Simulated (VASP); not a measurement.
**SrCl2: relaxation of cell and atoms with PBE**

The system is SrCl2.

```
Sr Cl
1.0
     0.00000    3.50668    3.50668
     3.50668    0.00000    3.50668
     3.50668    3.50668    0.00000
Sr Cl
1 2
Cartesian
  0.0000 0.0000 0.0000
  1.7533 1.7533 1.7533
  5.2600 5.2600 5.2600
```

| Quantity | Value |
| --- | --- |
| Program | VASP 6.6.1 |
| Task | relaxation of cell and atoms |
| Functional | PBE |
| Potentials or basis | VASP PAW PBE potentials, release 64 (Sr_sv, Cl) |
| Cutoff | 500 eV |
| k mesh | 5 × 5 × 5 |
| Occupations | fermi-dirac, width 0.1 eV |
| Spin | no spin polarisation |
| Dipole correction | no |
| Further INCAR settings | ALGO = Normal; EDIFF = 1e-07; IBRION = 2; EDIFFG = -0.01; NSW = 60; ISIF = 3 |

```json
{"Relaxed volume": "29.10 Å³/atom", "Relaxed cell": "a = 4.979 Å, b = 4.979 Å, c = 4.979 Å, α = 60.00°, β = 60.00°, γ = 60.00°", "Space group after relaxing (to 0.1 Å)": "Fm-3m (No. 225)", "Energy gained by relaxing": "0.6 meV/atom", "Ionic steps": "2", "Pressure after relaxing": "0.0 GPa", "Band gap on the k mesh": "5.30 eV (least direct gap 5.56 eV)"}
```

The path:
```
step  energy change (eV)  largest force (eV/Å)  pressure (GPa)  volume (Å³)
   1              0.0000                0.0000            0.47        86.24
   2             -0.0017                0.0000            0.04        87.30
```

Final structure:
```xyz
3
Lattice="0.0000 3.5210 3.5210 3.5210 0.0000 3.5210 3.5210 3.5210 0.0000" Properties=species:S:1:pos:R:3 pbc="T T T"
Sr    3.5210    3.5210    7.0420
Cl    1.7605    1.7605    1.7605
Cl    5.2815    5.2815    5.2815
```

Levels at points of the mesh, in eV from the valence-band top:
| k point | band 10 | band 11 | band 12 | band 13 | band 14 | band 15 |
| --- | --- | --- | --- | --- | --- | --- |
| (0.00, 0.00, 0.00) | -0.26 | -0.26 | -0.26 | 5.30 | 6.17 | 6.17 |

Run time: 28 s on 1 thread of Intel Xeon 8481C (shared host), peak memory 0.22 GiB.

Caveat: an odd mesh through Γ misses points on the zone boundary, where band edges can lie. Zero-point motion and thermal expansion aren't in these numbers.
